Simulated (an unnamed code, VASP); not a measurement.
Given: the input of a run of VASP 6.6.1 on Tl.

Contents of INCAR:

```
SYSTEM = Tl
PREC     = Accurate       ! precision mode
ENCUT    = 520            ! plane-wave cutoff, eV
EDIFF    = 1E-6           ! SCF threshold, eV
ISMEAR   = -1             ! smearing method
SIGMA    = 0.05           ! smearing width, eV
LREAL    = .FALSE.        ! projectors in reciprocal space
LASPH    = .TRUE.         ! aspherical terms in the spheres
NELM     = 60             ! most SCF steps
ALGO     = Normal         ! electronic algorithm
ISIF     = 2              ! what is computed and relaxed
LWAVE    = .FALSE.        ! write WAVECAR
LCHARG   = .FALSE.        ! write CHGCAR
GGA      = PS             ! functional
NBANDS   = 34             ! bands
```

Contents of KPOINTS:

```
Automatic mesh
0
G
  9 9 3
  0 0 0
```

Contents of POSCAR:

```
Tl
1.0
    3.5548091563      0.0000000000      0.0000000000
   -1.7774045782      3.0785550349      0.0000000000
    0.0000000000      0.0000000000     11.4138532706
Tl
4
Direct
    0.6666666667      0.3333333333      0.7500000000
    0.0000000000      0.0000000000      0.5000000000
    0.3333333333      0.6666666667      0.2500000000
    0.0000000000      0.0000000000      0.0000000000
```

Potentials or basis: VASP PAW PBE potentials, release 64 (Tl_d).

Command:

```sh
$ cat potpaw_PBE.64/Tl_d/POTCAR > POTCAR
$ mpirun -np 1 vasp_std > vasp.out
```

Set up the same calculation for the unnamed code. Potentials there: all-electron LAPW, scalar-relativistic.

As run (the cutoff follows the program's own potentials):

Contents of input.yaml:

```yaml
crystal:
  lattice:
    - [3.5548091563, 0.0, 0.0]
    - [-1.7774045782, 3.0785550349, 0.0]
    - [0.0, 0.0, 11.4138532706]
  atoms:
    - { symbol: Tl, position: [0.6666666667, 0.3333333333, 0.75] }
    - { symbol: Tl, position: [0.0, 0.0, 0.5] }
    - { symbol: Tl, position: [0.3333333333, 0.6666666667, 0.25] }
    - { symbol: Tl, position: [0.0, 0.0, 0.0] }
kpoints:
  mp_grid: { grid: [9, 9, 3] }
scf:
  occupations: { method: fermi_dirac, width: 0.05 }
hamiltonian:
  xc: pbesol
  pseudopotentials: { kind: all_electron, lapw: { basis_error: 0.001 } }
output:
  forces: true
  stress: true
  eigenvalues: true
```

Potentials or basis: all-electron LAPW, scalar-relativistic.

The run is started by

```bash
$ dft run input.yaml --threads 2 --pin off --max-ram 8192MiB --backend cpu --events-out ev --progress --plain --runs-dir out
```

Both were run:

|  | VASP | unnamed code | unnamed code less VASP |
| --- | --- | --- | --- |
| gap on the k mesh at the Fermi level (eV) | none | none | - |
| pressure (GPa) | -2.7 | -2.7 | +0.07 |
| traceless stress, the component that is largest in VASP (GPa) | -0.16 | -0.15 | +0.008 |

VASP's potentials were made for PBE, not for PBEsol. A gap of «none» marks a metal or a gap that the smearing closes. The unnamed code ran all-electron here, and VASP with PAW potentials.

Spin-orbit coupling is off throughout.

How long it took:

- unnamed code: 19 s of wall time on 2 threads of an Arm Neoverse V1, started by `dft run input.yaml --threads 2 --pin off --max-ram 8192MiB --backend cpu --events-out ev --progress --plain --runs-dir out`.

Each time is that of a single run on a shared host, so it is rough. A time includes anything else that the run computed. The unnamed code was a development build.
